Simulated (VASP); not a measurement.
Runs of VASP 6.6.1 on MgO. Symmetry: Fm-3m, No. 225, cubic system. The conventional cell has a = 4.254 Å, b = 4.254 Å, c = 4.254 Å, α = 90.00°, β = 90.00°, γ = 90.00°. Mg (site symmetry m-3m) has 6 O at 2.13 Å within 2.8 Å. O (site symmetry m-3m) has 6 Mg at 2.13 Å within 2.8 Å. 

```csv
level,potentials or basis,cutoff (eV),smearing,gap on the mesh (eV),pressure (GPa)
PBE,"VASP PAW PBE potentials, release 64 (Mg, O)",600,fermi-dirac 0.01 eV,4.44,-1.1
r2SCAN,"VASP PAW PBE potentials, release 64 (Mg, O)",660,fermi-dirac 0.01 eV,5.31,-6.9
LDA,"VASP PAW LDA potentials, release 64 (Mg, O)",600,fermi-dirac 0.01 eV,4.37,(a)
PBE,"VASP PAW PBE potentials, release 64 (Mg, O)",600,gaussian 0.01 eV,4.44,-1.1
```

Alike in all rows: task single point; no spin polarisation; cell as given; k mesh 11 × 11 × 11.

Q: Fill in the values left out.

A: (a) -12.1.

Caveats: the cell stands under tension (at least some runs); the PAW data sets were made with another functional, which shifts forces and pressure a little (at least some runs).

Wall-clock times with 2 atoms in the input: LDA single point, 3.3 s on one MPI rank of Intel Xeon 8481C; PBE single point (2 runs), 10 to 11 s each on one MPI rank of Intel Xeon (Emerald Rapids); r2SCAN single point, 31 s on one MPI rank of Intel Xeon 8481C. This isn't a like-for-like benchmark. The hosts were shared, so the times are rough.
